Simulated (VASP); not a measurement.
The system is Rb3AlC2.

```
CELL_PARAMETERS angstrom
6.58521 0.00000 0.00000
-3.29260 5.70296 0.00000
0.00000 0.00000 4.00985
ATOMIC_POSITIONS crystal
Rb 0.50000 0.00000 0.50000
Rb 0.50000 0.50000 0.50000
Rb 0.00000 0.50000 0.50000
Al 0.00000 0.00000 0.00000
C 0.33333 0.66667 0.00000
C 0.66667 0.33333 0.00000
```

```yaml
Program: VASP 6.6.1
Task: relaxation of cell and atoms
Functional: PBE
Potentials_or_basis: VASP PAW PBE potentials, release 64 (Rb_sv, Al, C)
Cutoff: 600 eV
k_mesh: 3 × 3 × 4
Occupations: gaussian, width 0.1 eV
Spin: collinear spin
Starting_moments: "[0.0, 0.0, 0.0, -0.26, 1.99, 1.99] μB"
```

At the start: pressure 8.7 GPa; volume 25.10 Å³/atom.

Problem. Where does the relaxation end?

Solution. Over 8 steps the energy falls by 264.7 meV/atom and the volume is 38.17 Å³/atom (+52.1 %); space group P6/mmm (No. 191, to 0.1 Å) before and after; moment 4.50 μB per cell.

The path:
```tsv
step	energy change (eV)	largest force (eV/Å)	pressure (GPa)	volume (Å³)
1	0.0000	0.0000	8.70	150.59
2	-1.0264	0.0000	2.54	182.27
3	-1.2013	0.0000	0.74	200.78
4	-1.2210	0.0000	0.18	208.93
5	-1.2218	0.0000	0.07	210.74
6	-1.3478	0.0000	0.06	214.74
7	-1.5695	0.0000	-0.01	225.35
8	-1.5882	0.0000	-0.08	228.99
```

Final structure:
```
CELL_PARAMETERS angstrom
8.14774 0.00000 0.00000
-4.07387 7.05615 0.00000
0.00000 0.00000 3.98302
ATOMIC_POSITIONS crystal
Rb 0.50000 0.00000 0.50000
Rb 0.50000 0.50000 0.50000
Rb 0.00000 0.50000 0.50000
Al 0.00000 0.00000 0.00000
C 0.33333 0.66667 0.00000
C 0.66667 0.33333 0.00000
```

Caveat: the k points lie up to 0.39 Å⁻¹ apart in the final cell; the volume moved by over 15 % at a fixed basis, so the end points are rough.

The PBE cell relaxation behind this (6 atoms in its input) took 8.8 min on one MPI rank of Intel Xeon 8481C. Command: `mpirun -np 1 vasp_std > vasp.out`. The host was shared with other jobs.
